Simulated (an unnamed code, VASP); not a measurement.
One calculation of CoSi2, two programs

```xyz
3
Lattice="0.0000 2.6564 2.6564 2.6564 0.0000 2.6564 2.6564 2.6564 0.0000" Properties=species:S:1:pos:R:3 pbc="T T T"
Co   -0.1067    0.0000    0.0000
Si    1.4402    1.2249    1.3282
Si    4.0965    4.0878    3.9845
```

Change from the starting cell: mode 4 frozen in at -0.112 Å and mode 8 at -0.103 Å (largest displacements).

Alike in both runs: task single point; functional PBEsol; k mesh 14 × 14 × 14; occupations gaussian, width 0.15 eV; no spin polarisation.

|  | VASP | unnamed code |
| --- | --- | --- |
| version | VASP 6.6.1 | unnamed code |
| potentials or method | VASP PAW PBE potentials, release 64 (Co, Si) | scalar-relativistic, plane waves, PAW |
| plane-wave cutoff (eV) | 600 | 520 |
| valence electrons in the cell | 17 | 25 |

```csv
,VASP,unnamed code,unnamed code less VASP
gap on the k mesh at the Fermi level (eV),none,none,-
pressure (GPa),6.1,6.0,-0.07
"traceless stress, the component that is largest in VASP (GPa)",8.86,8.76,-0.096
rms of the force components (eV/Å),1.415,1.397,-0.0183
```

VASP's potentials were made for PBE, not for PBEsol, and the unnamed code warns of the same on its side. Atom by atom the forces differ by 0.019 eV/Å (rms over components). A gap of «none» marks a metal or a gap that the smearing closes. VASP's potentials hold 17 valence electrons a cell and the unnamed code's 25, so a difference there can come from the potentials and not from the codes.

Time and hardware:

- unnamed code: 56 s of wall time on 2 threads of an Arm Neoverse N1, started by `dft run input.yaml --threads 2 --pin off --max-ram 4096MiB --backend cpu --events-out ev --progress --plain --runs-dir out`.

Each run was timed once on a shared host, so it is rough. A run may also have computed things that aren't shown. The unnamed code was a development build. These times show the scale of the cost.
